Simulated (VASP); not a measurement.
# Mg3Zn2O3 (R-3m) in VASP: single point with PBE

Aim: the single point of Mg3Zn2O3 with PBE.

All numbers are computed with VASP 6.6.1; they aren't measurements. Logs are shortened: lines on timing, memory, paths and dates and some standing lists are left out, and cuts for length are marked.

### Step 1. The cell of the first run

It takes space group R-3m (No. 166, trigonal). The conventional cell has a = 6.650 Å, b = 6.650 Å, c = 8.175 Å, α = 90.00°, β = 90.00°, γ = 120.00°. Within 3.1 Å of Mg (site symmetry 2/m) lie 2 Zn at 2.35 Å and 4 O at 2.35 Å. Zn (site symmetry -3m) has 6 Mg at 2.35 Å within 3.1 Å. Zn (site symmetry -3m) has 6 O at 2.35 Å within 3.1 Å. Within 3.1 Å of O (site symmetry 2/m) lie 2 Zn at 2.35 Å and 4 Mg at 2.35 Å.

The cell was generated, and may not be a known phase.

### Step 2. Single point, PBE

Input file INCAR:

```
PREC     = Accurate       # precision mode
ENCUT    = 600            # plane-wave cutoff, eV
EDIFF    = 1E-6           # SCF threshold, eV
ISMEAR   = 0              # smearing method
SIGMA    = 0.2            # smearing width, eV
LREAL    = F              # projectors in reciprocal space
LASPH    = T              # aspherical terms in the spheres
NELM     = 120            # most SCF steps
ALGO     = Normal         # electronic algorithm
ISIF     = 2              # what is computed and relaxed
LWAVE    = F              # write WAVECAR
LCHARG   = F              # write CHGCAR
GGA      = PE             # functional
NBANDS   = 34             # bands
GGA_COMPAT= F
```

Input file KPOINTS:

```
regular mesh
0
Gamma
  4 4 4
```

Input file POSCAR:

```
Mg3Zn2O3
1.0
    3.3248607967      1.9196092749      2.7248868319
   -3.3248607967      1.9196092749      2.7248868319
    0.0000000000     -3.8392185531      2.7248868295
Mg Zn O
3 2 3
Direct
    0.5000000000      0.5000000000      0.0000000000
    0.0000000000      0.5000000000      0.5000000000
    0.5000000000      0.0000000000      0.5000000000
    0.5000000000      0.5000000000      0.5000000000
    0.0000000000      0.0000000000      0.0000000000
    0.0000000000      0.0000000000      0.5000000000
    0.5000000000      0.0000000000      0.0000000000
    0.0000000000      0.5000000000      0.0000000000
```

Potentials or basis: VASP PAW PBE potentials, release 64 (Mg, Zn, O).

Run with:

```sh
$ cat potpaw_PBE.64/Mg/POTCAR potpaw_PBE.64/Zn/POTCAR potpaw_PBE.64/O/POTCAR > POTCAR
$ mpirun -np 1 vasp_std > vasp.out
```

OUTCAR:

```text
PREC = Accurate
   ENCUT = 600
   EDIFF = 1E-6
   ISMEAR = 0
   LREAL = F
   LASPH = T
   NELM = 120
   ISIF = 2
   GGA = PE

 ion  position               nearest neighbor table
   1  0.500  0.500  0.000-   4 2.35   4 2.35   8 2.35   7 2.35   7 2.35   8 2.35   5 3.32   5 3.32
                             2 3.32   2 3.32   3 3.32   3 3.32   3 3.33   2 3.33   3 3.33   2 3.33
   2  0.000  0.500  0.500-   8 2.35   8 2.35   4 2.35   6 2.35   6 2.35   4 2.35   3 3.32   3 3.32
                             1 3.32   1 3.32   5 3.32   5 3.32   1 3.33   5 3.33   5 3.33   1 3.33
   3  0.500  0.000  0.500-   7 2.35   7 2.35   4 2.35   6 2.35   4 2.35   6 2.35   2 3.32   2 3.32
                             1 3.32   1 3.32   5 3.32   5 3.32   1 3.33   5 3.33   1 3.33   5 3.33
   4  0.500  0.500  0.500-   1 2.35   1 2.35   3 2.35   2 2.35   3 2.35   2 2.35
   5  0.000  0.000  0.000-   6 2.35   6 2.35   8 2.35   7 2.35   8 2.35   7 2.35   1 3.32   1 3.32
                             2 3.32   3 3.32   3 3.32   2 3.32   3 3.33   2 3.33   2 3.33   3 3.33
   6  0.000  0.000  0.500-   5 2.35   5 2.35   2 2.35   3 2.35   2 2.35   3 2.35
   7  0.500  0.000  0.000-   3 2.35   3 2.35   5 2.35   1 2.35   1 2.35   5 2.35
   8  0.000  0.500  0.000-   2 2.35   2 2.35   5 2.35   1 2.35   5 2.35   1 2.35

  LATTYP: Found a trigonal (rhomboedric) cell.
 ALAT       =     4.7079302599
 COS(alpha) =     0.0024908493

  Lattice vectors:

 A1 = (   3.3248607967,   1.9196092749,   2.7248868319)
 A2 = (  -3.3248607967,   1.9196092749,   2.7248868319)
 A3 = (   0.0000000000,  -3.8392185531,   2.7248868295)

Analysis of symmetry for initial positions (statically):
=====================================================================
 Subroutine PRICEL returns:
 Original cell was already a primitive cell.

 Routine SETGRP: Setting up the symmetry group for a
 trigonal (rhombohedral) supercell.

 Subroutine GETGRP returns: Found 12 space group operations
 (whereof 12 operations were pure point group operations)
 out of a pool of 12 trial point group operations.

The static configuration has the point symmetry D_3d.

Analysis of symmetry for dynamics (positions and initial velocities):
=====================================================================
 Subroutine PRICEL returns:
 Original cell was already a primitive cell.

 Routine SETGRP: Setting up the symmetry group for a
 trigonal (rhombohedral) supercell.

 Subroutine GETGRP returns: Found 12 space group operations
 (whereof 12 operations were pure point group operations)
 out of a pool of 12 trial point group operations.

The dynamic configuration has the point symmetry D_3d.

 Subroutine INISYM returns: Found 12 space group operations
 (whereof 12 operations are pure point group operations),
 and found     1 'primitive' translations

----------------------------------------------------------------------------------------

                                     Primitive cell

  volume of cell :     104.3485

  direct lattice vectors                    reciprocal lattice vectors
     3.324860797  1.919609275  2.724886832     0.150382236  0.086823224  0.122329239
    -3.324860797  1.919609275  2.724886832    -0.150382236  0.086823224  0.122329239
     0.000000000 -3.839218553  2.724886829     0.000000000 -0.173646449  0.122329239

  length of vectors
     4.707930260  4.707930260  4.707930260     0.212408879  0.212408879  0.212408879

  position of ions in fractional coordinates (direct lattice)
     0.500000000  0.500000000  0.000000000
     0.000000000  0.500000000  0.500000000
     0.500000000  0.000000000  0.500000000
     0.500000000  0.500000000  0.500000000
     0.000000000  0.000000000  0.000000000
     1.000000000  1.000000000  0.500000000
     0.500000000  0.000000000  0.000000000
     0.000000000  0.500000000  0.000000000

  ion indices of the primitive-cell ions
   primitive index   ion index
                 1           1
                 2           2
                 3           3
                 4           4
                 5           5
                 6           6
                 7           7
                 8           8

----------------------------------------------------------------------------------------

 KPOINTS: regular mesh

Automatic generation of k-mesh.
 Grid dimensions read from file:
 generate k-points for:    4    4    4

 Generating k-lattice:

  Cartesian coordinates                     Fractional coordinates (reciprocal lattice)
     0.037595559  0.021705806  0.030582310     0.250000000  0.000000000 -0.000000000
    -0.037595559  0.021705806  0.030582310     0.000000000  0.250000000 -0.000000000
     0.000000000 -0.043411612  0.030582310     0.000000000  0.000000000  0.250000000

  Length of vectors
     0.053102220  0.053102220  0.053102220

  Shift w.r.t. Gamma in fractional coordinates (k-lattice)
     0.000000000  0.000000000  0.000000000

 Subroutine IBZKPT returns following result:
 ===========================================

 Found     13 irreducible k-points:

 Following reciprocal coordinates:
            Coordinates               Weight
  0.000000  0.000000  0.000000      1.000000
  0.250000 -0.000000  0.000000      6.000000
  0.500000 -0.000000  0.000000      3.000000
  0.250000  0.250000  0.000000      6.000000
  0.500000  0.250000  0.000000     12.000000
 -0.250000  0.250000  0.000000      6.000000
  0.500000  0.500000  0.000000      3.000000
  0.250000  0.250000  0.250000      2.000000
  0.500000  0.250000  0.250000      6.000000
 -0.250000  0.250000  0.250000      6.000000
  0.500000  0.500000  0.250000      6.000000
 -0.250000  0.500000  0.250000      6.000000
  0.500000  0.500000  0.500000      1.000000
   k-points           NKPTS =     13   k-points in BZ     NKDIM =     13   number of bands    NBANDS=     34
   number of dos      NEDOS =    301   number of ions     NIONS =      8
   total plane-waves  NPLWV =  64000
   dimension x,y,z NGX =    40 NGY =   40 NGZ =   40
   dimension x,y,z NGXF=    80 NGYF=   80 NGZF=   80
   ions per type =               3   2   3
   NGX,Y,Z   is equivalent  to a cutoff of  14.12, 14.12, 14.12 a.u.
   NGXF,Y,Z  is equivalent  to a cutoff of  28.25, 28.25, 28.25 a.u.
 SYSTEM =  unknown system
   PREC   = accura    normal or accurate (medium, high low for compatibility)
   ISTART =      0    job   : 0-new  1-cont  2-samecut
   ICHARG =      2    charge: 1-file 2-atom 10-const
   ISPIN  =      1    spin polarized calculation?
   LNONCOLLINEAR =      F non collinear calculations
   LSORBIT =      F    spin-orbit coupling
   LASPH  =      T    aspherical Exc in radial PAW
   ENCUT  =  600.0 eV  44.10 Ry    6.64 a.u.   9.40  9.40  9.40*2*pi/ulx,y,z
   NELM   =    120;   NELMIN=  2; NELMDL= -5     # of ELM steps
   EDIFF  = 0.1E-05   stopping-criterion for ELM
   LREAL  =      F    real-space projection
   EDIFFG = 0.1E-04   stopping-criterion for IOM
   NSW    =      0    number of steps for IOM
   IBRION =     -1    ionic relax: 0-MD 1-quasi-New 2-CG
   NFREE  =      0    steps in history (QN), initial steepest desc. (CG)
   ISIF   =      2    stress and relaxation
   ISYM   =      2    0-nonsym 1-usesym 2-fastsym
   POTIM  = 0.5000    time-step for ionic-motion
   TEBEG  =    0.0;   TEEND  =   0.0 temperature during run
   PSTRESS=    0.0 pullay stress
   NELECT =      48.0000    total number of electrons
   NUPDOWN=      -1.0000    fix difference up-down
   EMIN   =  10.00;   EMAX   =-10.00  energy-range for DOS
   EFERMI =   0.00;   METHOD = LEGACY
   ISMEAR =     0;   SIGMA  =   0.20  broadening in eV -4-tet -1-fermi 0-gaus
   EFERMI_NEDOS =   21; number of points for ismear=-14 and -15
   IALGO  =     38    algorithm
   IMIX   =      4    mixing-type and parameters
     AMIX     =   0.40;   BMIX     =  1.00
     AMIX_MAG =   1.60;   BMIX_MAG =  1.00
  volume/ion in A,a.u.               =      13.04        88.02
  Fermi-wavevector in a.u.,A,eV,Ry     =   1.263746  2.388134 21.729249  1.597055
  Thomas-Fermi vector in A             =   2.397087
   LORBIT       =      0    0 simple, 1 ext, 2 COOP (PROOUT), +10 PAW based schemes
   GGA     = PE    functional components
   LHFCALC =     F    Hartree Fock is set to
   AEXX    =    0.0000 exact exchange contribution
   IVDW    =     0    specifies the selected vdW correction
   LEPSILON=     F    determine dielectric tensor
   LRPA    =     F    only Hartree local field effects (RPA)
 non-spin polarized calculation
 Gauss-broadening in eV      SIGMA  =   0.20
  energy-cutoff  :      600.00
  volume of cell :      104.35
 maximum number of plane-waves:      3499
 NGX is ok and might be reduce to    40

 number of electron      48.0000047 magnetization

 Free energy of the ion-electron system (eV)
  ---------------------------------------------------
  ext. energy  EPLUGINS =         0.00000000
  ---------------------------------------------------
  free energy    TOTEN  =       -28.55939979 eV

  energy without entropy =      -28.50713824  energy(sigma->0) =      -28.53326901

 E-fermi :   3.6597     XC(G=0): -10.3994

 val. band max:        3.6409766842   @ k =  -0.2500   0.5000   0.2500
 cond. band min:       3.6855330102   @ k =   0.5000   0.5000   0.0000
 fundamental gap:      0.0445563260
 Fermi energy:         3.6596544731

 k-point     1 :       0.0000    0.0000    0.0000
  band No.  band energies     occupation
      1     -14.7013      2.00000
      2     -14.0784      2.00000
      3     -14.0784      2.00000
      4      -5.2491      2.00000
      5      -5.2491      2.00000
      6      -5.0796      2.00000
[... 26 lines left out ...]
     33      11.1383      0.00000
     34      12.3430      0.00000

 k-point     2 :       0.2500   -0.0000    0.0000
  band No.  band energies     occupation
      1     -14.6124      2.00000
      2     -14.1440      2.00000
      3     -14.0689      2.00000
      4      -5.2588      2.00000
      5      -5.2285      2.00000
      6      -5.0911      2.00000
[... 399 lines left out ...]
 k-point    13 :       0.5000    0.5000    0.5000
  band No.  band energies     occupation
      1     -14.2093      2.00000
      2     -14.2047      2.00000
      3     -14.2047      2.00000
      4      -5.1867      2.00000
      5      -5.1867      2.00000
      6      -5.0701      2.00000
[... 26 lines left out ...]
     33      12.9613      0.00000
     34      13.3862      0.00000

------------------------ aborting loop because EDIFF is reached ----------------------------------------

  FORCE on cell =-STRESS in cart. coord.  units (eV):
  Direction    XX          YY          ZZ          XY          YZ          ZX
  --------------------------------------------------------------------------------------
  -------------------------------------------------------------------------------------
  Total        0.1860640      0.1860640      0.1119460      0.0000000      0.0000000      0.0000000
  in kB        2.8568466      2.8568466      1.7188309      0.0000000      0.0000000      0.0000000
  external PRESSURE =       2.4775080 kB  Pullay stress =       0.0000000 kB

 VOLUME and BASIS-vectors are now :
 -----------------------------------------------------------------------------
  energy-cutoff  :      600.00
  volume of cell :      104.35
      direct lattice vectors                 reciprocal lattice vectors
     3.324860797  1.919609275  2.724886832     0.150382236  0.086823224  0.122329239
    -3.324860797  1.919609275  2.724886832    -0.150382236  0.086823224  0.122329239
     0.000000000 -3.839218553  2.724886829     0.000000000 -0.173646449  0.122329239

 POSITION                                       TOTAL-FORCE (eV/Angst)
 -----------------------------------------------------------------------------------
      0.00000      1.91961      2.72489        -0.000000      0.000000     -0.000000
     -1.66243     -0.95980      2.72489        -0.000000      0.000000      0.000000
      1.66243     -0.95980      2.72489        -0.000000     -0.000000      0.000000
      0.00000     -0.00000      4.08733         0.000000     -0.000000     -0.000000
      0.00000      0.00000      0.00000        -0.000000      0.000000      0.000000
      0.00000     -1.91961      1.36244         0.000000      0.000000      0.000000
      1.66243      0.95980      1.36244        -0.000000      0.000000      0.000000
     -1.66243      0.95980      1.36244        -0.000000      0.000000      0.000000
 -----------------------------------------------------------------------------------
    total drift:                               -0.000000      0.000000      0.000000

  FREE ENERGIE OF THE ION-ELECTRON SYSTEM (eV)
  ---------------------------------------------------
  free  energy   TOTEN  =       -28.5593997910 eV

  energy  without entropy=      -28.5071382389  energy(sigma->0) =      -28.53326901
```

Run time: 60 s. Hardware: 1 thread of Intel Xeon 8481C, shared host; peak memory 0.27 GiB.

What came out:

```
Free energy            : -28.5594 eV
Pressure               : 0.2 GPa
Band gap on the k mesh : zero (bands 24 and 25 overlap by 1.07 eV)
```

The gap in the log of VASP goes by the Fermi energy; the results here count the filled bands.